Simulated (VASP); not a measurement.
A run of VASP 6.6.1 is set up as follows.

The input INCAR:

```
ALGO = Normal
EDIFF = 1E-6
ENCUT = 600
GGA = PE
GGA_COMPAT = False
ISIF = 2
ISMEAR = 0
IVDW = 12
LASPH = True
LCHARG = True
LELF = True
LREAL = False
LVHAR = True
LWAVE = False
NBANDS = 9
NELM = 120
PREC = Accurate
SIGMA = 0.1
```

Contents of KPOINTS:

```
k-points
0
Gamma
  15 15 8
```

Contents of POSCAR:

```
Mg
1.0
    3.1507533163      0.0000000000      0.0000000000
   -1.5753766581      2.7286324129      0.0000000000
    0.0000000000      0.0000000000      5.0486968603
Mg
2
Direct
    0.3333333333      0.6666666667      0.2500000000
    0.6666666667      0.3333333333      0.7500000000
```

Potentials or basis: VASP PAW PBE potentials, release 64 (Mg).

Launch:

```console
$ cat potpaw_PBE.64/Mg/POTCAR > POTCAR
$ mpirun -np 1 vasp_std > vasp.out
```

Problem. What does it give for the dispersion energy per atom?

Solution. -0.300 eV.

Problem. Estimate the band gap on the k mesh.

Solution. Zero (bands 2 and 3 overlap by 2.02 eV).

Problem. Predict the pressure.

Solution. -0.1 GPa.

The PBE+D3(BJ) single point behind this (2 atoms in its input) took 31 s (wall time) on one MPI rank of Intel Xeon 8481C. The host was shared, so the time is rough.
